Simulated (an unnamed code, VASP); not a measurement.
## One calculation of HfW, two programs

```
Hf W
1.0
     2.95990    0.00000    0.00000
    -1.47995    2.56335    0.00000
     0.00000    0.00000    4.98091
Hf W
1 1
Direct
  0.66667 0.33333 0.00000
  0.00000 0.00000 0.50000
```

Alike in both runs: functional PBE; k mesh 6 × 6 × 4; occupations gaussian, width 0.1 eV; no spin polarisation.

The unnamed code relaxed the structure, and its values are those at the end. VASP's run is a single point on that final structure, the one shown.

```csv
,VASP,unnamed code
version,VASP 6.6.1,unnamed code
potentials or method,"VASP PAW PBE potentials, release 64 (Hf_pv, W_sv)","scalar-relativistic, plane waves, PAW"
plane-wave cutoff (eV),520,420
valence electrons in the cell,24,40
```

```csv
,VASP,unnamed code,unnamed code less VASP
gap on the k mesh at the Fermi level (eV),none,none,-
pressure (GPa),-0.5,-0.1,+0.34
```

A gap of «none» marks a metal or a gap that the smearing closes. With one functional, cell and mesh, what is left measures potentials, basis and numerics. VASP's potentials hold 24 valence electrons a cell and the unnamed code's 40, so a difference there can come from the potentials and not from the codes.

The k mesh is coarse, so the values compare programs but aren't converged. Neither program's run includes spin-orbit coupling.
